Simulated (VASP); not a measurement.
Input of a VASP 6.6.1 run:

File INCAR:

```
SYSTEM = Si
PREC = Accurate
ENCUT = 500
EDIFF = 1E-6
ISMEAR = -1
SIGMA = 0.1
LREAL = .False.
LASPH = .True.
NELM = 120
ALGO = Normal
ISIF = 2
LWAVE = .False.
LCHARG = .True.
GGA = RP
LELF = .True.
LVHAR = .True.
NBANDS = 13
GGA_COMPAT = .False.
```

File KPOINTS:

```
regular mesh
0
Gamma
  8 8 12
  0 0 0
```

File POSCAR:

```
Si
1.0
    4.4941894212      0.0000000000      0.0000000000
   -2.2470947106      3.8920822081      0.0000000000
    0.0000000000      0.0000000000      2.5728021534
Si
3
Direct
    0.0000000000      0.0000000000      0.0000000000
    0.3333333333      0.6666666667      0.5000000000
    0.6666666667      0.3333333333      0.5000000000
```

Potentials or basis: VASP PAW PBE potentials, release 64 (Si).

Launch:

```console
$ cat potpaw_PBE.64/Si/POTCAR > POTCAR
$ mpirun -np 1 vasp_std > vasp.out
```

Problem. What does it give for the band gap on the k mesh?

Solution. Zero (bands 6 and 7 overlap by 6.35 eV).

Problem. Estimate the pressure.

Solution. -0.4 GPa.

Caveat: the PAW data sets were made with another functional, which shifts forces and pressure a little.

Timing: the RPBE single point behind this (3 atoms in its input) took 26 s of wall time on one MPI rank of AMD EPYC 7R43 (Zen 3). The host was shared with other jobs, which can slow a run.
